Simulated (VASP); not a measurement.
# Cr in VASP: further runs

Cr is run at these levels: PBE; tasks: single point.

Everything below comes from runs of VASP 6.6.1. Logs are shortened: lines on timing, memory, paths and dates and some standing lists are left out, and cuts for length are marked.

### 1 The cell of the first run

The cell holds a slab with vacuum, 4 atoms: a = 4.028 Å, b = 4.028 Å, c = 18.467 Å, α = 90.00°, β = 90.00°, γ = 120.00°.

### 2 Single point, PBE, collinear spin, ferromagnetic start

INCAR reads:

```
ALGO = Normal
DIPOL = 0.5 0.5 0.500
EDIFF = 1E-7
ENCUT = 520
GGA = PE
IDIPOL = 3
ISIF = 2
ISMEAR = -1
ISPIN = 2
LASPH = True
LCHARG = False
LDIPOL = True
LMAXMIX = 4
LORBIT = 11
LREAL = False
LWAVE = False
MAGMOM = 2 2 2 2
NBANDS = 36
NELM = 150
PREC = Accurate
SIGMA = 0.08
```

KPOINTS reads:

```
k-points
0
Gamma
  10 10 1
```

POSCAR reads:

```
Cr
1.0
    4.0283716178      0.0000000000      0.0000000000
   -2.0141858089      3.4886721569      0.0000000000
    0.0000000000      0.0000000000     18.4669000000
Cr
4
Direct
    0.0000000000      0.0000000000      0.4277009472
    0.3333333333      0.6666666667      0.4879829593
    0.6666666667      0.3333333333      0.5120171885
    0.0000000000      0.0000000000      0.5722989048
```

Potentials or basis: VASP PAW PBE potentials, release 64 (Cr_pv).

Command:

```bash
$ cat potpaw_PBE.64/Cr_pv/POTCAR > POTCAR
$ mpirun -np 1 vasp_std > vasp.out
```

OUTCAR:

```text
EDIFF = 1E-7
   ENCUT = 520
   GGA = PE
   ISIF = 2
   ISMEAR = -1
   ISPIN = 2
   LASPH = True
   LORBIT = 11
   LREAL = False
   NELM = 150
   PREC = Accurate

 ion  position               nearest neighbor table
   1  0.000  0.000  0.428-   2 2.58   2 2.58   2 2.58   4 2.67   3 2.80   3 2.80   3 2.80
   2  0.333  0.667  0.488-   3 2.37   3 2.37   3 2.37   1 2.58   1 2.58   1 2.58   4 2.80   4 2.80
                             4 2.80
   3  0.667  0.333  0.512-   2 2.37   2 2.37   2 2.37   4 2.58   4 2.58   4 2.58   1 2.80   1 2.80
                             1 2.80
   4  0.000  0.000  0.572-   3 2.58   3 2.58   3 2.58   1 2.67   2 2.80   2 2.80   2 2.80

  LATTYP: Found a hexagonal cell.
 ALAT       =     4.0283716178
 C/A-ratio  =     4.5842096391

  Lattice vectors:

 A1 = (   4.0283716178,   0.0000000000,   0.0000000000)
 A2 = (  -2.0141858089,   3.4886721569,   0.0000000000)
 A3 = (   0.0000000000,   0.0000000000,  18.4669000000)

Analysis of symmetry for initial positions (statically):
=====================================================================
 Subroutine PRICEL returns:
 Original cell was already a primitive cell.

 Routine SETGRP: Setting up the symmetry group for a
 hexagonal supercell.

 Subroutine GETGRP returns: Found 12 space group operations
 (whereof 12 operations were pure point group operations)
 out of a pool of 24 trial point group operations.

The static configuration has the point symmetry D_3d.

Analysis of symmetry for dynamics (positions and initial velocities):
=====================================================================
 Subroutine PRICEL returns:
 Original cell was already a primitive cell.

 Routine SETGRP: Setting up the symmetry group for a
 hexagonal supercell.

 Subroutine GETGRP returns: Found 12 space group operations
 (whereof 12 operations were pure point group operations)
 out of a pool of 24 trial point group operations.

The dynamic configuration has the point symmetry D_3d.

Analysis of structural, dynamic, and magnetic symmetry:
=====================================================================
 Subroutine PRICEL returns:
 Original cell was already a primitive cell.

 Routine SETGRP: Setting up the symmetry group for a
 hexagonal supercell.

 Subroutine GETGRP returns: Found 12 space group operations
 (whereof 12 operations were pure point group operations)
 out of a pool of 24 trial point group operations.

The overall configuration has the point symmetry D_3d.

 Subroutine INISYM returns: Found 12 space group operations
 (whereof 12 operations are pure point group operations),
 and found     1 'primitive' translations

----------------------------------------------------------------------------------------

                                     Primitive cell

  volume of cell :     259.5277

  direct lattice vectors                    reciprocal lattice vectors
     4.028371618  0.000000000  0.000000000     0.248239263  0.143321005  0.000000000
    -2.014185809  3.488672157  0.000000000     0.000000000  0.286642010  0.000000000
     0.000000000  0.000000000 18.466900000     0.000000000  0.000000000  0.054150940

  length of vectors
     4.028371618  4.028371618 18.466900000     0.286642010  0.286642010  0.054150940

  position of ions in fractional coordinates (direct lattice)
     0.000000000  0.000000000  0.427700947
     0.333333333  0.666666667  0.487982959
     0.666666667  0.333333333  0.512017189
     0.000000000  0.000000000  0.572298905

  ion indices of the primitive-cell ions
   primitive index   ion index
                 1           1
                 2           2
                 3           3
                 4           4

----------------------------------------------------------------------------------------

 KPOINTS: k-points

Automatic generation of k-mesh.
 Grid dimensions read from file:
 generate k-points for:   10   10    1

 Generating k-lattice:

  Cartesian coordinates                     Fractional coordinates (reciprocal lattice)
     0.024823926  0.014332101  0.000000000     0.100000000  0.000000000  0.000000000
     0.000000000  0.028664201  0.000000000     0.000000000  0.100000000  0.000000000
     0.000000000  0.000000000  0.054150940     0.000000000  0.000000000  1.000000000

  Length of vectors
     0.028664201  0.028664201  0.054150940

  Shift w.r.t. Gamma in fractional coordinates (k-lattice)
     0.000000000  0.000000000  0.000000000

 Subroutine IBZKPT returns following result:
 ===========================================

 Found     14 irreducible k-points:

 Following reciprocal coordinates:
            Coordinates               Weight
  0.000000  0.000000  0.000000      1.000000
  0.100000  0.000000  0.000000      6.000000
  0.200000  0.000000  0.000000      6.000000
  0.300000  0.000000  0.000000      6.000000
  0.400000  0.000000  0.000000      6.000000
  0.500000  0.000000  0.000000      3.000000
  0.100000  0.100000  0.000000      6.000000
  0.200000  0.100000  0.000000     12.000000
  0.300000  0.100000  0.000000     12.000000
  0.400000  0.100000  0.000000     12.000000
  0.200000  0.200000  0.000000      6.000000
  0.300000  0.200000  0.000000     12.000000
  0.400000  0.200000  0.000000      6.000000
  0.300000  0.300000  0.000000      6.000000
   k-points           NKPTS =     14   k-points in BZ     NKDIM =     14   number of bands    NBANDS=     36
   number of dos      NEDOS =    301   number of ions     NIONS =      4
   total plane-waves  NPLWV = 126000
   dimension x,y,z NGX =    30 NGY =   30 NGZ =  140
   dimension x,y,z NGXF=    60 NGYF=   60 NGZF=  280
   ions per type =               4
   NGX,Y,Z   is equivalent  to a cutoff of  12.38, 12.38, 12.60 a.u.
   NGXF,Y,Z  is equivalent  to a cutoff of  24.76, 24.76, 25.21 a.u.
 SYSTEM =  unknown system
   PREC   = accura    normal or accurate (medium, high low for compatibility)
   ISTART =      0    job   : 0-new  1-cont  2-samecut
   ICHARG =      2    charge: 1-file 2-atom 10-const
   ISPIN  =      2    spin polarized calculation?
   LNONCOLLINEAR =      F non collinear calculations
   LSORBIT =      F    spin-orbit coupling
   LASPH  =      T    aspherical Exc in radial PAW
   ENCUT  =  520.0 eV  38.22 Ry    6.18 a.u.   7.49  7.49 34.34*2*pi/ulx,y,z
   NELM   =    150;   NELMIN=  2; NELMDL= -5     # of ELM steps
   EDIFF  = 0.1E-06   stopping-criterion for ELM
   LREAL  =      F    real-space projection
   EDIFFG = 0.1E-05   stopping-criterion for IOM
   NSW    =      0    number of steps for IOM
   IBRION =     -1    ionic relax: 0-MD 1-quasi-New 2-CG
   NFREE  =      0    steps in history (QN), initial steepest desc. (CG)
   ISIF   =      2    stress and relaxation
   ISYM   =      2    0-nonsym 1-usesym 2-fastsym
   POTIM  = 0.5000    time-step for ionic-motion
   TEBEG  =    0.0;   TEEND  =   0.0 temperature during run
   PSTRESS=    0.0 pullay stress
   NELECT =      48.0000    total number of electrons
   NUPDOWN=      -1.0000    fix difference up-down
   EMIN   =  10.00;   EMAX   =-10.00  energy-range for DOS
   EFERMI =   0.00;   METHOD = LEGACY
   ISMEAR =    -1;   SIGMA  =   0.08  broadening in eV -4-tet -1-fermi 0-gaus
   EFERMI_NEDOS =   21; number of points for ismear=-14 and -15
   IALGO  =     38    algorithm
   IMIX   =      4    mixing-type and parameters
     AMIX     =   0.40;   BMIX     =  1.00
     AMIX_MAG =   1.60;   BMIX_MAG =  1.00
  volume/ion in A,a.u.               =      64.88       437.84
  Fermi-wavevector in a.u.,A,eV,Ry     =   0.932740  1.762623 11.837126  0.870004
  Thomas-Fermi vector in A             =   2.059369
   LORBIT       =     11    0 simple, 1 ext, 2 COOP (PROOUT), +10 PAW based schemes
   GGA     = PE    functional components
   LHFCALC =     F    Hartree Fock is set to
   AEXX    =    0.0000 exact exchange contribution
   IVDW    =     0    specifies the selected vdW correction
   LEPSILON=     F    determine dielectric tensor
   LRPA    =     F    only Hartree local field effects (RPA)
 spin polarized calculation
  energy-cutoff  :      520.00
  volume of cell :      259.53
 maximum number of plane-waves:      7035
 NGX is ok and might be reduce to    30

 dipolmoment           0.000000      0.000000      0.000000 electrons x Angstroem

 number of electron      48.0000031 magnetization       3.8208280

 dipolmoment           0.000000      0.000000     -0.000000 electrons x Angstroem

 Free energy of the ion-electron system (eV)
  ---------------------------------------------------
  ext. energy  EPLUGINS =         0.00000000
  ---------------------------------------------------
  free energy    TOTEN  =       -32.02531365 eV

  energy without entropy =      -31.89441204  energy(sigma->0) =      -31.95986285

 E-fermi :  -1.2464     XC(G=0):  -3.7903

 val. band max:       -1.2480391885   @ k =   0.4000   0.1000   0.0000
 cond. band min:      -1.2372064298   @ k =   0.1000   0.1000   0.0000
 fundamental gap:      0.0108327587
 Fermi energy:        -1.2463500576

 spin component 1

 k-point     1 :       0.0000    0.0000    0.0000
  band No.  band energies     occupation
      1     -45.3951      1.00000
      2     -45.3331      1.00000
      3     -45.3331      1.00000
      4     -45.3107      1.00000
      5     -45.3107      1.00000
      6     -45.2519      1.00000
[... 28 lines left out ...]
     35       1.1239      0.00000
     36       2.3766      0.00000

 k-point     2 :       0.1000    0.0000    0.0000
  band No.  band energies     occupation
      1     -45.3960      1.00000
      2     -45.3340      1.00000
      3     -45.3332      1.00000
      4     -45.3114      1.00000
      5     -45.3108      1.00000
      6     -45.2518      1.00000
[... 28 lines left out ...]
     35       1.1882      0.00000
     36       2.4862      0.00000
[... 427 lines left out ...]
     35       1.4168      0.00000
     36       2.1348      0.00000

 k-point    14 :       0.3000    0.3000    0.0000
  band No.  band energies     occupation
      1     -45.4065      1.00000
      2     -45.3371      1.00000
      3     -45.3346      1.00000
      4     -45.3170      1.00000
      5     -45.3152      1.00000
      6     -45.2507      1.00000
[... 28 lines left out ...]
     35       1.4116      0.00000
     36       2.1163      0.00000
 Fermi energy:        -1.2463500576

 spin component 2

 k-point     1 :       0.0000    0.0000    0.0000
  band No.  band energies     occupation
      1     -44.9681      1.00000
      2     -44.9681      1.00000
      3     -44.7019      1.00000
      4     -44.5978      1.00000
      5     -44.4209      1.00000
      6     -44.4209      1.00000
[... 28 lines left out ...]
     35       1.4898      0.00000
     36       2.9421      0.00000

 k-point     2 :       0.1000    0.0000    0.0000
  band No.  band energies     occupation
      1     -44.9745      1.00000
      2     -44.9622      1.00000
      3     -44.6974      1.00000
      4     -44.6048      1.00000
      5     -44.4252      1.00000
      6     -44.4146      1.00000
[... 28 lines left out ...]
     35       1.4881      0.00000
     36       3.0666      0.00000
[... 427 lines left out ...]
     35       2.0830      0.00000
     36       2.5850      0.00000

 k-point    14 :       0.3000    0.3000    0.0000
  band No.  band energies     occupation
      1     -45.0508      1.00000
      2     -44.8062      1.00000
      3     -44.7462      1.00000
      4     -44.5983      1.00000
      5     -44.5552      1.00000
      6     -44.3349      1.00000
[... 28 lines left out ...]
     35       1.7347      0.00000
     36       2.6593      0.00000

------------------------ aborting loop because EDIFF is reached ----------------------------------------

 vacuum level on the upper side and lower side of the slab       (xc-potential included)        -0.001        -0.001

  FORCE on cell =-STRESS in cart. coord.  units (eV):
  Direction    XX          YY          ZZ          XY          YZ          ZX
  --------------------------------------------------------------------------------------
  -------------------------------------------------------------------------------------
  Total       -4.4083091     -4.4083091      0.0615108      0.0000000     -0.0000000     -0.0000000
  in kB      -27.2144106    -27.2144106      0.3797326      0.0000000     -0.0000000     -0.0000000
  external PRESSURE =     -18.0163629 kB  Pullay stress =       0.0000000 kB

 VOLUME and BASIS-vectors are now :
 -----------------------------------------------------------------------------
  energy-cutoff  :      520.00
  volume of cell :      259.53
      direct lattice vectors                 reciprocal lattice vectors
     4.028371618  0.000000000  0.000000000     0.248239263  0.143321005  0.000000000
    -2.014185809  3.488672157  0.000000000     0.000000000  0.286642010  0.000000000
     0.000000000  0.000000000 18.466900000     0.000000000  0.000000000  0.054150940

 POSITION                                       TOTAL-FORCE (eV/Angst)
 -----------------------------------------------------------------------------------
      0.00000      0.00000      7.89831        -0.000000     -0.000000     -0.031661
     -0.00000      2.32578      9.01153        -0.000000     -0.000000     -0.014034
      2.01419      1.16289      9.45537         0.000000      0.000000      0.014034
      0.00000      0.00000     10.56859         0.000000      0.000000      0.031661
 -----------------------------------------------------------------------------------
    total drift:                               -0.000000      0.000000     -0.000985

  FREE ENERGIE OF THE ION-ELECTRON SYSTEM (eV)
  ---------------------------------------------------
  free  energy   TOTEN  =       -32.0253136540 eV

  energy  without entropy=      -31.8944120442  energy(sigma->0) =      -31.95986285

 vacuum level on the upper side and lower side of the slab         2.823         2.823

 total charge

# of ion       s       p       d       tot
------------------------------------------
    1        0.342   6.163   4.075  10.580
    2        0.433   6.283   4.204  10.921
    3        0.433   6.283   4.204  10.921
    4        0.342   6.163   4.075  10.580
--------------------------------------------------
tot          1.550  24.892  16.560  43.001

 magnetization (x)

# of ion       s       p       d       tot
------------------------------------------
    1        0.044   0.020   3.100   3.165
    2       -0.053  -0.046  -1.393  -1.493
    3       -0.053  -0.046  -1.393  -1.493
    4        0.044   0.020   3.100   3.165
--------------------------------------------------
tot         -0.018  -0.052   3.414   3.344
```

Wall time 14 min (1 thread of Intel Xeon 8481C, shared host); peak memory 0.54 GiB.

Results:

```yaml
Free_energy: -32.0253 eV
Largest_force: 0.032 eV/Å
Net_moment: 3.82 μB per cell
Site_moments: Cr +3.17, -1.49 (each value once) μB
Valence_electrons_inside_the_program's_atomic_spheres: Cr 10.58, 10.92 (each value once)
```

Forces in eV/Å, atoms in the order of the input:
```
Cr   0.000  0.000 -0.032
Cr   0.000  0.000 -0.014
Cr   0.000  0.000  0.014
Cr   0.000  0.000  0.032
```

[end of part 1 of 2]
